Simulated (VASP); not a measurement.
Pt:

```
CELL_PARAMETERS angstrom
0.00000 1.96134 1.96134
1.96134 0.00000 1.96134
1.96134 1.96134 0.00000
ATOMIC_POSITIONS crystal
Pt 0.00000 0.00000 0.00000
```

| Quantity | Value |
| --- | --- |
| Program | VASP 6.6.1 |
| Task | relaxation of cell and atoms |
| Functional | r2SCAN |
| Potentials or basis | VASP PAW PBE potentials, release 64 (Pt) |
| Cutoff | 600 eV |
| k mesh | 19 × 19 × 19 |
| Occupations | fermi-dirac, width 0.1 eV |
| Spin | no spin polarisation |

At the start: pressure 4.9 GPa; volume 15.09 Å³/atom.

Problem. Where does the relaxation end?

Solution. Over 4 steps the energy falls by 3.9 meV/atom and the volume is 15.35 Å³/atom (+1.7 %); space group Fm-3m (No. 225, to 0.1 Å) before and after.

Step by step:
| step | energy change (eV) | largest force (eV/Å) | pressure (GPa) | volume (Å³) |
| --- | --- | --- | --- | --- |
| 1 | 0.0000 | 0.0000 | 4.90 | 15.09 |
| 2 | 0.0256 | 0.0000 | -11.61 | 16.12 |
| 3 | -0.0039 | 0.0000 | -0.07 | 15.36 |
| 4 | -0.0039 | 0.0000 | -0.03 | 15.35 |

Final structure:
```
Pt
1.0
     0.00000    1.97255    1.97255
     1.97255    0.00000    1.97255
     1.97255    1.97255    0.00000
Pt
1
Direct
  0.00000 0.00000 0.00000
```

Caveat: the PAW data sets were made with another functional, which shifts forces and pressure a little.

Cost: the r2SCAN cell relaxation behind this needed 6.4 min of wall time on one MPI rank of AMD EPYC 7R13 (Zen 3). The command was `mpirun -np 1 vasp_std > vasp.out`. The host was shared, so the time is rough.
